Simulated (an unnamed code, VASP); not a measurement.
# ZnS: VASP beside the unnamed code

Contents of POSCAR:

```
ZnS
1.0
    0.0000000000      2.7051900646      2.6455852243
    2.7051900646      0.0000000000      2.6455852243
    2.7051900646      2.7051900646      0.0000000000
Zn S
1 1
Direct
    0.0000000000      0.0000000000      0.0000000000
    0.2500000000      0.2500000000      0.2500000000
```

File INCAR.step1:

```
PREC = Accurate
ENCUT = 400
EDIFF = 1E-5
ISMEAR = 0
SIGMA = 0.01
LREAL = F
LASPH = T
NELM = 120
ALGO = Normal
ISIF = 2
LWAVE = T
NBANDS = 16
GGA = PE
GGA_COMPAT = F
```

The input INCAR.step2:

```
PREC = Accurate
ENCUT = 400
EDIFF = 1E-6
ISMEAR = 0
SIGMA = 0.01
LREAL = F
LASPH = T
NELM = 120
ALGO = Normal
ISIF = 2
LWAVE = F
LCHARG = T
GGA = PE
LHFCALC = T
HFSCREEN = 0.2079
PRECFOCK = Normal
LELF = T
LVHAR = T
NBANDS = 16
ISTART = 1
GGA_COMPAT = F
```

Contents of KPOINTS:

```
regular mesh
0
Gamma
  4 4 4
```

Input for the unnamed code:

```yaml
crystal:
  lattice:
    - [0.0, 2.7051900646, 2.6455852243]
    - [2.7051900646, 0.0, 2.6455852243]
    - [2.7051900646, 2.7051900646, 0.0]
  atoms:
    - { symbol: Zn, position: [0.0, 0.0, 0.0] }
    - { symbol: S, position: [0.25, 0.25, 0.25] }
basis:
  ecutwfc: 420
kpoints:
  mp_grid: { grid: [4, 4, 4] }
  band_path:
    path:
      - [0.0, 0.0, 0.0]
      - [0.0, 0.0, 0.0]
      - [0.5, 0.5, 0.0]
      - [0.0, 0.5, 0.5]
      - [0.5, 0.5, 0.5]
      - [0.0, 0.0, 0.5]
    npoints: 1
hamiltonian:
  xc: hse06
  pseudopotentials: { kind: paw, paw: { folder: soft_1 } }
scf:
  occupations: { method: fixed }
  n_extra_bands: 5
output:
  eigenvalues: true
```

Alike in both runs: task single point; functional HSE06; k mesh 4 × 4 × 4; no spin polarisation.

|  | VASP | unnamed code |
| --- | --- | --- |
| version | VASP 6.6.1 | unnamed code |
| potentials or method | VASP PAW PBE potentials, release 64 (Zn, S) | scalar-relativistic, plane waves, PAW |
| plane-wave cutoff (eV) | 400 | 420 |
| occupations | gaussian, width 0.01 eV | fixed |
| valence electrons in the cell | 18 | 18 |

```tsv
	VASP	unnamed code	unnamed code less VASP
gap on the k mesh at the Fermi level (eV)	3.38	3.38	+0.007
least direct gap on the mesh (eV)	3.38	3.38	+0.007
```

The k mesh is coarse, so the values compare programs but aren't converged.

Time and hardware:

|  | VASP | unnamed code |
| --- | --- | --- |
| wall time | not given | 8.2 s |
| run on | 1 core | 4 threads |
| processor | Intel Xeon 8259CL | AMD EPYC 7R43 (Zen 3) |
| launch command | `mpirun -np 1 vasp_std > vasp.out` | `dft run input.yaml --threads 4 --pin off --max-ram 10240MiB --backend cpu --events-out ev --progress --plain --runs-dir out` |

Each run was timed once on a shared host, so it is rough. A run may also have computed things that aren't shown. The unnamed code was a development build. These times show the scale of the cost.
